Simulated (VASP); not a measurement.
# CdIn15P15 (a cell with a defect) in VASP: single point with PBE

Aim: the single point of CdIn15P15 (a cell with a defect) with PBE.

All numbers are computed with VASP 6.6.1; they aren't measurements. Logs are shortened: lines on timing, memory, paths and dates and some standing lists are left out, and cuts for length are marked.

## (1) The cell of the first run

The cell holds a defect, 31 atoms: a = 10.233 Å, b = 10.233 Å, c = 10.233 Å, α = 109.47°, β = 109.47°, γ = 109.47°.

## (2) Single point, PBE

INCAR

```
ALGO = Normal
EDIFF = 1E-6
ENCUT = 400
GGA = PE
GGA_COMPAT = False
ISIF = 2
ISMEAR = -1
LASPH = True
LCHARG = False
LREAL = Auto
LWAVE = False
NBANDS = 162
NELECT = 280.0
NELM = 120
PREC = Accurate
SIGMA = 0.01
```

KPOINTS

```
Automatic mesh
0
Gamma
  2 2 2
  0.5 0.5 0.5
```

POSCAR

```
CdIn15P15
1.0
   -5.9082634705      5.9082634705     -5.9082634705
    5.9082634705      5.9082634705      5.9082634705
    5.9082634705     -5.9082634705     -5.9082634705
In Cd P
15 1 15
Direct
    0.0038329762     -0.0008541311      0.0016931896
    0.0006671035      0.2498891690      0.7994523013
    0.0006756426      0.5492578428      0.4999457317
    0.0039556942      0.7517687589      0.2493851955
    0.2545454156      0.0023635121      0.7505411445
    0.2545114157      0.5005420909      0.2524060977
    0.2466391419      0.7511067399      0.0011625253
    0.4949171061     -0.0056543526      0.4999733719
    0.4947822093      0.2498459407      0.2445518216
    0.5021439206      0.4974389964     -0.0017241909
    0.5020775647      0.7481180176      0.7475856641
    0.7012050678     -0.0495286709      0.2005528102
    0.7454358449      0.2499170578     -0.0011773424
    0.7502593734      0.5052413199      0.7554128080
    0.7454711976      0.7485079417      0.4999581971
    0.2939631843      0.2499941337      0.4999964567
    0.0001711306     -0.0063878553      0.7470793099
    0.0002137323      0.4970874608      0.2436905715
    0.0003186822      0.7505016669      0.0006069115
    0.2474274464     -0.0044753964      0.4999798102
    0.2471463003      0.2498328778      0.2454310759
    0.2564716267      0.5061567375      0.0033583136
    0.2564508312      0.7533435605      0.7562269943
    0.4976186759      0.0030253985      0.2531734306
    0.4996610175      0.2498452887     -0.0006693610
    0.5017462165      0.5043780612      0.7545475055
    0.4997230443      0.7491000704      0.4999961913
    0.7530654237      0.0027539147     -0.0033994194
    0.7444391806      0.2497890316      0.7467953458
    0.7444704034      0.4965764294      0.4999881415
    0.7530741206      0.7465212035      0.2528734255
```

Potentials or basis: VASP PAW PBE potentials, release 64 (In_d, Cd, P).

Command:

```
$ cat potpaw_PBE.64/In_d/POTCAR potpaw_PBE.64/Cd/POTCAR potpaw_PBE.64/P/POTCAR > POTCAR
$ mpirun -np 1 vasp_std > vasp.out
```

OUTCAR:

```text
EDIFF = 1E-6
   ENCUT = 400
   GGA = PE
   ISIF = 2
   ISMEAR = -1
   LASPH = True
   LREAL = Auto
   NELECT = 280.0
   NELM = 120
   PREC = Accurate

 ion  position               nearest neighbor table
   1  0.004  0.999  0.002-  21 2.52  19 2.53  28 2.56  17 2.57   2 3.80
   2  0.001  0.250  0.799-  17 2.49  22 2.49  29 2.49   6 3.80   1 3.80  13 3.81
   3  0.001  0.549  0.500-  18 2.49  23 2.49  30 2.49   4 3.80   5 3.80  15 3.81
   4  0.004  0.752  0.249-  20 2.52  19 2.53  31 2.56  18 2.57   3 3.80
   5  0.255  0.002  0.751-  20 2.52  25 2.53  17 2.56  23 2.57   3 3.80
   6  0.255  0.501  0.252-  21 2.52  27 2.53  18 2.56  22 2.57   2 3.80
   7  0.247  0.751  0.001-  19 2.52  23 2.55  22 2.55  24 2.58  12 3.81
   8  0.495  0.994  0.500-  27 2.53  20 2.54  24 2.57  29 2.57  16 3.83
   9  0.495  0.250  0.245-  25 2.53  21 2.54  30 2.57  24 2.57  16 3.83
  10  0.502  0.497  0.998-  26 2.52  25 2.53  22 2.56  31 2.57  12 3.80
  11  0.502  0.748  0.748-  26 2.52  27 2.53  23 2.56  28 2.57  12 3.80
  12  0.701  0.950  0.201-  28 2.49  31 2.49  24 2.49  11 3.80  10 3.80   7 3.81
  13  0.745  0.250  0.999-  25 2.52  18 2.55  28 2.55  29 2.58   2 3.81
  14  0.750  0.505  0.755-  19 2.53  26 2.54  30 2.57  29 2.57  16 3.83
  15  0.745  0.749  0.500-  27 2.52  31 2.55  17 2.55  30 2.57   3 3.81
  16  0.294  0.250  0.500-  26 2.49  21 2.49  20 2.49   9 3.83  14 3.83   8 3.83
  17  0.000  0.994  0.747-   2 2.49  15 2.55   5 2.56   1 2.57
  18  0.000  0.497  0.244-   3 2.49  13 2.55   6 2.56   4 2.57
  19  0.000  0.751  0.001-   7 2.52  14 2.53   1 2.53   4 2.53
  20  0.247  0.996  0.500-  16 2.49   5 2.52   4 2.52   8 2.54
  21  0.247  0.250  0.245-  16 2.49   1 2.52   6 2.52   9 2.54
  22  0.256  0.506  0.003-   2 2.49   7 2.55  10 2.56   6 2.57
  23  0.256  0.753  0.756-   3 2.49   7 2.55  11 2.56   5 2.57
  24  0.498  0.003  0.253-  12 2.49   8 2.57   9 2.57   7 2.58
  25  0.500  0.250  0.999-  13 2.52   9 2.53  10 2.53   5 2.53
  26  0.502  0.504  0.755-  16 2.49  10 2.52  11 2.52  14 2.54
  27  0.500  0.749  0.500-  15 2.52   8 2.53   6 2.53  11 2.53
  28  0.753  0.003  0.997-  12 2.49  13 2.55   1 2.56  11 2.57
  29  0.744  0.250  0.747-   2 2.49   8 2.57  14 2.57  13 2.58
  30  0.744  0.497  0.500-   3 2.49  14 2.57   9 2.57  15 2.57
  31  0.753  0.747  0.253-  12 2.49  15 2.55   4 2.56  10 2.57

  LATTYP: Found a body centered cubic cell.
 ALAT       =    11.8165269410

  Lattice vectors:

 A1 = (  -5.9082634705,   5.9082634705,  -5.9082634705)
 A2 = (   5.9082634705,   5.9082634705,   5.9082634705)
 A3 = (   5.9082634705,  -5.9082634705,  -5.9082634705)

Analysis of symmetry for initial positions (statically):
=====================================================================
 Subroutine PRICEL returns:
 Original cell was already a primitive cell.

 Routine SETGRP: Setting up the symmetry group for a
 body centered cubic supercell.

[... 167 lines left out ...]
   NUPDOWN=      -1.0000    fix difference up-down
   EMIN   =  10.00;   EMAX   =-10.00  energy-range for DOS
   EFERMI =   0.00;   METHOD = LEGACY
   ISMEAR =    -1;   SIGMA  =   0.01  broadening in eV -4-tet -1-fermi 0-gaus
   EFERMI_NEDOS =   21; number of points for ismear=-14 and -15
   IALGO  =     38    algorithm
   IMIX   =      4    mixing-type and parameters
     AMIX     =   0.40;   BMIX     =  1.00
     AMIX_MAG =   1.60;   BMIX_MAG =  1.00
  volume/ion in A,a.u.               =      26.61       179.59
  Fermi-wavevector in a.u.,A,eV,Ry     =   1.141951  2.157975 17.742721  1.304053
  Thomas-Fermi vector in A             =   2.278651
   LORBIT       =      0    0 simple, 1 ext, 2 COOP (PROOUT), +10 PAW based schemes
   GGA     = PE    functional components
   LHFCALC =     F    Hartree Fock is set to
   AEXX    =    0.0000 exact exchange contribution
   IVDW    =     0    specifies the selected vdW correction
   LEPSILON=     F    determine dielectric tensor
   LRPA    =     F    only Hartree local field effects (RPA)
 non-spin polarized calculation
  energy-cutoff  :      400.00
  volume of cell :      824.97
 maximum number of plane-waves:     15043
 NGX is ok and might be reduce to    70
   NGX = 33   NGY = 33   NGZ = 33

 number of electron     280.0000014 magnetization

 Free energy of the ion-electron system (eV)
  ---------------------------------------------------
  ext. energy  EPLUGINS =         0.00000000
  ---------------------------------------------------
  free energy    TOTEN  =      -134.67919612 eV

  energy without entropy =     -134.67919612  energy(sigma->0) =     -134.67919612

 E-fermi :   4.4037     XC(G=0):  -8.9188

 val. band max:        4.1359761639   @ k =   0.2500   0.2500   0.2500
 cond. band min:       5.4914390090   @ k =   0.2500   0.2500   0.2500
 fundamental gap:      1.3554628451
 Fermi energy:         4.4037303273

 k-point     1 :       0.2500    0.2500    0.2500
  band No.  band energies     occupation
      1     -10.0944      2.00000
      2     -10.0940      2.00000
      3     -10.0933      2.00000
      4     -10.0070      2.00000
      5     -10.0070      2.00000
      6     -10.0046      2.00000
[... 609 lines left out ...]
    151       7.4675      0.00000
    152       7.5049      0.00000
 [bands above 152 left out]

------------------------ aborting loop because EDIFF is reached ----------------------------------------

  FORCE on cell =-STRESS in cart. coord.  units (eV):
  Direction    XX          YY          ZZ          XY          YZ          ZX
  --------------------------------------------------------------------------------------
  -------------------------------------------------------------------------------------
  Total       -4.6400242     -4.6473231     -4.6392026      0.6177469      0.6159586     -0.6255653
  in kB       -9.0113795     -9.0255546     -9.0097838      1.1997247      1.1962516     -1.2149089
  external PRESSURE =      -9.0155726 kB  Pullay stress =       0.0000000 kB

 VOLUME and BASIS-vectors are now :
 -----------------------------------------------------------------------------
  energy-cutoff  :      400.00
  volume of cell :      824.97
      direct lattice vectors                 reciprocal lattice vectors
    -5.908263470  5.908263470 -5.908263470     0.000000000  0.084627235 -0.084627235
     5.908263470  5.908263470  5.908263470     0.084627235  0.084627235  0.000000000
     5.908263470 -5.908263470 -5.908263470     0.084627235  0.000000000 -0.084627235

 POSITION                                       TOTAL-FORCE (eV/Angst)
 -----------------------------------------------------------------------------------
      5.89057      5.91586      5.87057        -0.000886     -0.006248      0.006615
      6.19584     -3.24302     -3.25091         0.001661     -0.001743     -0.006680
      6.19498      0.29534      0.28736         0.001864      0.005456      0.001397
      5.89171      2.99159      2.94484         0.001821     -0.005550      0.008457
      2.94444     -2.91651     -5.92435         0.008652     -0.008325      0.000887
      2.94490      2.96977     -0.03767         0.004538      0.001072      0.005264
[... 23 lines left out ...]
      1.48944      4.37837     -4.41868        -0.004246     -0.037905     -0.002572
      1.45533      7.36596     -1.53276        -0.005209      0.006669     -0.031778
 -----------------------------------------------------------------------------------
    total drift:                                0.000954     -0.007030      0.001081

  FREE ENERGIE OF THE ION-ELECTRON SYSTEM (eV)
  ---------------------------------------------------
  free  energy   TOTEN  =      -134.6791961175 eV

  energy  without entropy=     -134.6791961175  energy(sigma->0) =     -134.67919612
```

OSZICAR:

```text
N       E                     dE             d eps       ncg     rms          rms(c)
DAV:   1     0.292240256038E+04    0.29224E+04   -0.10385E+05  1296   0.165E+03
DAV:   2     0.379818620079E+03   -0.25426E+04   -0.24955E+04  1296   0.479E+02
DAV:   3    -0.960797780143E+02   -0.47590E+03   -0.45465E+03  1452   0.222E+02
DAV:   4    -0.139795993909E+03   -0.43716E+02   -0.43263E+02  1560   0.638E+01
DAV:   5    -0.141488522310E+03   -0.16925E+01   -0.16852E+01  1872   0.119E+01    0.247E+01
DAV:   6    -0.135157741662E+03    0.63308E+01   -0.14077E+01  1696   0.221E+01    0.130E+01
DAV:   7    -0.134718711243E+03    0.43903E+00   -0.78081E+00  1840   0.827E+00    0.477E+00
DAV:   8    -0.134671404649E+03    0.47307E-01   -0.12036E+00  1672   0.560E+00    0.253E+00
DAV:   9    -0.134670433950E+03    0.97070E-03   -0.87326E-02  1656   0.165E+00    0.125E+00
DAV:  10    -0.134675593836E+03   -0.51599E-02   -0.18170E-02  1752   0.572E-01    0.770E-01
DAV:  11    -0.134678759929E+03   -0.31661E-02   -0.37949E-03  1616   0.332E-01    0.135E-01
DAV:  12    -0.134678865609E+03   -0.10568E-03   -0.91992E-04  1696   0.116E-01    0.640E-02
DAV:  13    -0.134679072058E+03   -0.20645E-03   -0.28023E-04  1592   0.586E-02    0.434E-02
DAV:  14    -0.134679172806E+03   -0.10075E-03   -0.96665E-05  1448   0.272E-02    0.242E-02
DAV:  15    -0.134679186280E+03   -0.13474E-04   -0.14681E-05  1480   0.148E-02    0.151E-02
DAV:  16    -0.134679195243E+03   -0.89628E-05   -0.12946E-05  1120   0.107E-02    0.508E-03
DAV:  17    -0.134679196117E+03   -0.87477E-06   -0.15804E-06  1032   0.476E-03
   1 F= -.13467920E+03 E0= -.13467920E+03  d E =-.640142E-12
```

stdout:

```text
POSCAR found type information on POSCAR InCdP
 POSCAR found :  3 types and      31 ions
 scaLAPACK will be used
 LDA part: xc-table for (Slater+PW92), standard interpolation
 POSCAR, INCAR and KPOINTS ok, starting setup
 FFT: planning ... GRIDC
 FFT: planning ... GRID_SOFT
 FFT: planning ... GRID
 WAVECAR not read
 entering main loop
 the old and the new charge density differ
 old charge density:   282.00000 new  280.00000
    0.247E+01
```

Run time: 29 min. Hardware: 1 thread of Intel Xeon 8259CL, shared host; peak memory 0.82 GiB.

What came out:

```
Free energy   : -134.6792 eV
Largest force : 0.040 eV/Å
```

Forces in eV/Å, atoms in the order of the input:
```
In  -0.001 -0.006  0.007
In   0.002 -0.002 -0.007
In   0.002  0.005  0.001
In   0.002 -0.006  0.008
In   0.009 -0.008  0.001
In   0.005  0.001  0.005
In  -0.011  0.000 -0.001
In  -0.015  0.019 -0.015
In  -0.014  0.013 -0.020
In   0.006 -0.007  0.000
In   0.003 -0.001  0.005
In  -0.008 -0.003  0.001
In  -0.003  0.001 -0.011
In  -0.019  0.012 -0.014
In   0.003  0.011  0.001
Cd   0.012 -0.011  0.012
P   -0.033  0.006 -0.006
P   -0.029  0.001 -0.007
P    0.003 -0.007  0.005
P    0.014 -0.027  0.016
P    0.015 -0.012  0.021
P   -0.004  0.029 -0.004
P   -0.007  0.002 -0.030
P    0.040  0.003  0.000
P    0.008 -0.007  0.003
P    0.022 -0.011  0.016
P    0.008 -0.002  0.008
P   -0.003  0.031 -0.004
P    0.002  0.004  0.040
P   -0.004 -0.038 -0.003
P   -0.005  0.007 -0.032
```

Levels at points of the mesh, in eV from the Fermi level:
| k point | band 136 | band 137 | band 138 | band 139 | band 140 | band 141 | band 142 | band 143 | band 144 | band 145 |
| --- | --- | --- | --- | --- | --- | --- | --- | --- | --- | --- |
| (0.25, 0.25, 0.25) | -0.44 | -0.44 | -0.43 | -0.27 | -0.27 | 1.09 | 1.77 | 1.77 | 1.83 | 2.10 |

Caveat: the cell carries a net charge on a neutralising background, which shifts energy and pressure; the cell is charged against a uniform background, so pressure and absolute levels hang on convention; spin-orbit coupling is left out, which moves the levels of the heavy elements.
